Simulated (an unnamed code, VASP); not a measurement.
## One calculation of KBr, two programs

```
K Br
1.0
     3.97587    0.00000    0.00000
     0.00000    3.97587    0.00000
     0.00000    0.00000    3.97587
K Br
1 1
Cartesian
  0.0000 0.0000 0.0000
  1.9879 1.9879 1.9879
```

Alike in both runs: task single point; functional PBE0; k mesh 4 × 4 × 4; no spin polarisation.

```csv
,VASP,unnamed code
version,VASP 6.6.1,unnamed code
potentials or method,"VASP PAW PBE potentials, release 64 (K_sv, Br)","plane waves, PAW"
plane-wave cutoff (eV),520,420
occupations,"gaussian, width 0.01 eV",fixed
valence electrons in the cell,16,16
```

VASP gave:

```
gap on the k mesh at the Fermi level (eV) : 5.91
pressure (GPa)                            : 0.4
```

What did the unnamed code give for the same quantities?

gap on the k mesh at the Fermi level (eV): 5.90; pressure (GPa): 0.5.

The unnamed code's warnings: stress exchange threshold loose, stress scf threshold loose.

Time and hardware:

- unnamed code: 14 s of wall time on 2 threads of an Arm Neoverse V2, started by `dft run input.yaml --threads 2 --pin off --max-ram 2211MiB --backend cpu --events-out ev --progress --plain --runs-dir out`.

Each run was timed once on a shared host, so it is rough. A run may also have computed things that aren't shown. The unnamed code was a development build.
